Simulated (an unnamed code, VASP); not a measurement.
FeO: VASP beside the unnamed code

```xyz
2
Lattice="0.0000 2.1554 2.1554 2.1554 0.0000 2.1554 2.1554 2.1554 0.0000" Properties=species:S:1:pos:R:3 pbc="T T T"
Fe    0.0000    0.0000    0.0000
O     2.1554    2.1554    2.1554
```

Alike in both runs: task single point; functional PBEsol; k mesh 11 × 11 × 11; occupations gaussian, width 0.05 eV; collinear spin.

```csv
,VASP,unnamed code
version,VASP 6.6.1,unnamed code
potentials or method,"VASP PAW PBE potentials, release 64 (Fe_sv, O)",unnamed-code PAW
plane-wave cutoff (eV),700,420
valence electrons in the cell,22,22
```

The unnamed code gave:

```
gap on the k mesh at the Fermi level (eV)                     : none
pressure (GPa)                                                : -8.6
net moment per atom (μB)                                      : 2.00
size of the moment on the site where the two differ most (μB) : 3.44
```

Question: What did VASP give for the same quantities?

Answer: gap on the k mesh at the Fermi level (eV): none; pressure (GPa): -9.6; net moment per atom (μB): 2.00; size of the moment on the site where the two differ most (μB): 3.47.

VASP's potentials were made for PBE, not for PBEsol. Site moments also hang on the region over which each program counts them. A gap of «none» marks a metal or a gap that the smearing closes. With one functional, cell and mesh, what is left measures potentials, basis and numerics.

Run times:

- unnamed code: 2.5 s of wall time on 2 threads of an Arm Neoverse V1, started by `dft run input.yaml --threads 2 --pin off --max-ram 5632MiB --backend cpu --events-out ev --progress --plain --runs-dir out`.

Each run was timed once on a host shared with other jobs, which can slow it. A run may also have computed things that aren't shown. The unnamed code was a development build. These times show the scale of the cost.
